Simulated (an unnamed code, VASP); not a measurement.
Two plane-wave programs on KScSe2

POSCAR

```
KScSe2
1.0
    4.1778763890      0.0000000000      0.0000000000
    0.0000000000      4.1778763890      0.0000000000
    0.0000000000      0.0000000000     12.1884166970
K Se Sc
2 4 2
Direct
    0.5000000000      0.0000000000      0.8891082168
    0.0000000000      0.5000000000      0.1108917832
    0.5000000000      0.0000000000      0.1747567390
    0.0000000000      0.5000000000      0.3978283753
    0.5000000000      0.0000000000      0.6021716247
    0.0000000000      0.5000000000      0.8252432610
    0.5000000000      0.0000000000      0.3746775327
    0.0000000000      0.5000000000      0.6253224673
```

Contents of INCAR.step1:

```
PREC = Accurate
ENCUT = 520
ISMEAR = 0
SIGMA = 0.01
LREAL = F
LASPH = T
NELM = 80
NBANDS = 42
GGA = PE
ALGO = Normal
EDIFF = 1E-4
LWAVE = T
LCHARG = F
```

File INCAR.step2:

```
PREC = Accurate
ENCUT = 520
EDIFF = 1E-6
ISMEAR = 0
SIGMA = 0.01
LREAL = F
LASPH = T
NELM = 80
ALGO = Normal
ISIF = 2
LWAVE = F
LCHARG = F
METAGGA = R2SCAN
LMIXTAU = T
NBANDS = 42
ISTART = 1
```

The input KPOINTS:

```
Automatic mesh
0
Gamma
  6 6 2
```

Input for the unnamed code:

```yaml
crystal:
  lattice:
    - [4.177876389, 0.0, 0.0]
    - [0.0, 4.177876389, 0.0]
    - [0.0, 0.0, 12.188416697]
  atoms:
    - { symbol: K, position: [0.5, 0.0, 0.8891082168] }
    - { symbol: Se, position: [0.5, 0.0, 0.174756739] }
    - { symbol: K, position: [0.0, 0.5, 0.1108917832] }
    - { symbol: Se, position: [0.0, 0.5, 0.3978283753] }
    - { symbol: Sc, position: [0.5, 0.0, 0.3746775327] }
    - { symbol: Se, position: [0.5, 0.0, 0.6021716247] }
    - { symbol: Sc, position: [0.0, 0.5, 0.6253224673] }
    - { symbol: Se, position: [0.0, 0.5, 0.825243261] }
kpoints:
  mp_grid: { grid: [6, 6, 2] }
  band_path:
    path:
      - [0.0, 0.0, 0.0]
      - [0.0, 0.5, 0.0]
      - [0.5, 0.5, 0.0]
      - [0.0, 0.0, 0.5]
      - [0.0, 0.5, 0.5]
      - [0.5, 0.5, 0.5]
    npoints: 1
hamiltonian:
  xc: r2scan
scf:
  occupations: { method: fixed }
  n_extra_bands: 6
output:
  forces: true
  stress: true
  eigenvalues: true
```

Alike in both runs: task single point; functional r2SCAN; k mesh 6 × 6 × 2; no spin polarisation.

```csv
,VASP,unnamed code
version,VASP 6.6.1,unnamed code
potentials or method,"VASP PAW PBE potentials, release 64 (K_sv, Se, Sc_sv)","plane waves, PAW"
plane-wave cutoff (eV),520,500
occupations,"gaussian, width 0.01 eV",fixed
valence electrons in the cell,64,104
```

```csv
,VASP,unnamed code,unnamed code less VASP
gap on the k mesh at the Fermi level (eV),0.66,0.66,+0.002
pressure (GPa),0.1,0.0,-0.15
rms of the force components (eV/Å),0.015,0.001,-0.0140
```

VASP's potentials were made for PBE, not for r2SCAN. VASP's potentials hold 64 valence electrons a cell and the unnamed code's 104, so a difference there can come from the potentials and not from the codes.

How long it took:

|  | unnamed code | VASP |
| --- | --- | --- |
| wall time | 23 s | not given |
| run on | 2 threads | 1 core |
| processor | Arm Neoverse V1 | virtual AMD Turin |
| launch command | `dft run input.yaml --threads 2 --pin off --max-ram 3686MiB --backend cpu --events-out ev --progress --plain --runs-dir out` | `mpirun -np 1 vasp_std > vasp.out` |

Each time is that of a single run on a host shared with other jobs, which can slow it. A time includes anything else that the run computed. The unnamed code was a development build.
